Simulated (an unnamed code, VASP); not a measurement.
One calculation of PdRh2S4, two programs

File POSCAR:

```
PdRh2S4
1.0
    5.9690728157      0.0000000000     -0.0146596661
    0.0000000000      3.5152589018      0.0000000000
   -1.9008055946      0.0000000000      5.7029541159
Pd Rh S
1 2 4
Direct
    0.5000000000      0.0000000000      0.5000000000
    0.0000000000      0.0000000000      0.0000000000
    0.5000000000      0.5000000000      0.0000000000
    0.7548546281      0.5000000000      0.7719168781
    0.2713769102      0.0000000000      0.7768023873
    0.2451453719      0.5000000000      0.2280831219
    0.7286230898      0.0000000000      0.2231976127
```

The input INCAR.step1:

```
PREC = Accurate
ENCUT = 550
ISMEAR = -1
SIGMA = 0.03
LREAL = False
LASPH = True
NELM = 120
NBANDS = 41
GGA = PE
ALGO = Normal
EDIFF = 1E-5
LWAVE = True
LCHARG = False
GGA_COMPAT = False
```

INCAR.step2

```
PREC = Accurate
ENCUT = 550
EDIFF = 1E-6
ISMEAR = -1
SIGMA = 0.03
LREAL = False
LASPH = True
NELM = 120
ALGO = Normal
ISIF = 2
LWAVE = False
LCHARG = False
METAGGA = R2SCAN
LMIXTAU = True
LUSE_VDW = True
IVDW_NL = 2
BPARAM = 11.95
CPARAM = 0.0093
NBANDS = 41
ISTART = 1
GGA_COMPAT = False
```

Contents of KPOINTS:

```
Automatic mesh
0
Gamma
  6 8 6
```

Input for the unnamed code:

```yaml
crystal:
  lattice:
    - [5.9690728157, 0.0, -0.0146596661]
    - [0.0, 3.5152589018, 0.0]
    - [-1.9008055946, 0.0, 5.7029541159]
  atoms:
    - { symbol: Pd, position: [0.5, 0.0, 0.5] }
    - { symbol: Rh, position: [0.0, 0.0, 0.0] }
    - { symbol: Rh, position: [0.5, 0.5, 0.0] }
    - { symbol: S, position: [0.7548546281, 0.5, 0.7719168781] }
    - { symbol: S, position: [0.2713769102, 0.0, 0.7768023873] }
    - { symbol: S, position: [0.2451453719, 0.5, 0.2280831219] }
    - { symbol: S, position: [0.7286230898, 0.0, 0.2231976127] }
kpoints:
  mp_grid: { grid: [6, 8, 6] }
  band_path:
    path:
      - [0.0, 0.0, 0.0]
      - [0.0, 0.5, 0.0]
      - [0.0, 0.5, 0.5]
      - [0.0, 0.0, 0.5]
      - [-0.5, 0.0, 0.5]
      - [-0.5, 0.5, 0.5]
      - [-0.5, 0.5, 0.0]
      - [-0.5, 0.0, 0.0]
    npoints: 1
hamiltonian:
  xc: r2scan
  dispersion: rvv10
scf:
  occupations: { method: fermi_dirac, width: 0.03 }
  n_extra_bands: 5
output:
  forces: true
  stress: true
  eigenvalues: true
  write_density: true
  write_potential: true
  elf: true
  volumetric_format: npy
```

Alike in both runs: task single point; functional r2SCAN; dispersion rVV10; k mesh 6 × 8 × 6; occupations fermi-dirac, width 0.03 eV; no spin polarisation.

|  | VASP | unnamed code |
| --- | --- | --- |
| version | VASP 6.6.1 | unnamed code |
| potentials or method | VASP PAW PBE potentials, release 64 (Pd, Rh_pv, S) | plane waves, PAW |
| plane-wave cutoff (eV) | 550 | 500 |
| valence electrons in the cell | 64 | 76 |

VASP gave:

- pressure (GPa): 0.2
- traceless stress, the component that is largest in VASP (GPa): -0.29
- rms of the force components (eV/Å): 0.022

Question: Estimate the unnamed code's values.

Answer: Pressure (GPa): 0.0; traceless stress, the component that is largest in VASP (GPa): -0.30; rms of the force components (eV/Å): 0.021.

VASP's potentials were made for PBE, not for r2SCAN. Atom by atom the forces differ by 0.002 eV/Å (rms over components). VASP's potentials hold 64 valence electrons a cell and the unnamed code's 76, so a difference there can come from the potentials and not from the codes.

Cost of the runs:

- unnamed code: 28 s of wall time on 4 threads of an Arm Neoverse V2, started by `dft run input.yaml --threads 4 --pin off --max-ram 4608MiB --backend cpu --events-out ev --progress --plain --runs-dir out`.

Each time is that of a single run on a shared host, so it is rough. A time includes anything else that the run computed. The unnamed code was a development build.
